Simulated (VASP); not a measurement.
MoS2, 3 atoms in the cell. The cell holds a sheet with vacuum, 3 atoms: a = 3.117 Å, b = 3.117 Å, c = 30.040 Å, α = 90.00°, β = 90.00°, γ = 120.00°. 

* Program: VASP 6.6.1
* Task: single point
* Functional: PBEsol
* Dispersion: D3(BJ)
* Potentials or basis: VASP PAW PBE potentials, release 64 (S, Mo_sv)
* Cutoff: 400 eV
* k mesh: 12 × 12 × 1
* Occupations: gaussian, width 0.03 eV
* Spin: no spin polarisation
* Dipole correction: yes
* Further INCAR settings: ALGO = Normal; EDIFF = 1e-06; NBANDS = 20; NELMDL = -8

Potentials or basis: VASP PAW PBE potentials, release 64 (S, Mo_sv).

Command:

```bash
$ cat potpaw_PBE.64/S/POTCAR potpaw_PBE.64/Mo_sv/POTCAR > POTCAR
$ mpirun -np 1 vasp_std > vasp.out
```

Hardware: 1 thread of Intel Xeon 8481C, with other jobs on the host.

Question: Estimate the wall time of this run.

Answer: Run time: 2.6 min on 1 thread of Intel Xeon 8481C, on a shared host, peak memory 0.29 GiB. Counts: scf iterations 26, k points 19.
